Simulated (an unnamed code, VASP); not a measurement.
# One calculation of CdF2, two programs

```
Cd F
1.0
     0.00000    2.68258    2.68258
     2.68258    0.00000    2.68258
     2.68258    2.68258    0.00000
Cd F
1 2
Direct
  0.00000 0.00000 0.00000
  0.25000 0.25000 0.25000
  0.75000 0.75000 0.75000
```

Alike in both runs: task single point; functional PBE-based global hybrid with a share of 0.35 of exact exchange; k mesh 4 × 4 × 4; no spin polarisation.

|  | VASP | unnamed code |
| --- | --- | --- |
| version | VASP 6.6.1 | unnamed code |
| potentials or method | VASP PAW PBE potentials, release 64 (Cd, F) | plane waves |
| plane-wave cutoff (eV) | 520 | 420 |
| occupations | gaussian, width 0.01 eV | fixed |
| valence electrons in the cell | 26 | 34 |

The unnamed code gave:

```
gap on the k mesh at the Fermi level (eV) : 7.21
pressure (GPa)                            : 1.6
```

**Question.** Estimate VASP's values.

**Answer.** gap on the k mesh at the Fermi level (eV): 7.18; pressure (GPa): 2.5.

VASP's potentials were made for PBE, not for PBE-based global hybrid. VASP's potentials hold 26 valence electrons a cell and the unnamed code's 34, so a difference there can come from the potentials and not from the codes. The unnamed code's warnings: stress exchange threshold loose, stress scf threshold loose.

The k mesh is coarse, so the values compare programs but aren't converged.

How long it took:

- unnamed code: 6.7 s of wall time on 4 threads of an Arm Neoverse N1, started by `dft run input.yaml --threads 4 --pin off --max-ram 3686MiB --backend cpu --events-out ev --progress --plain --runs-dir out`.

Each run was timed once on a host shared with other jobs, which can slow it. A time includes anything else that the run computed. The unnamed code was a development build.
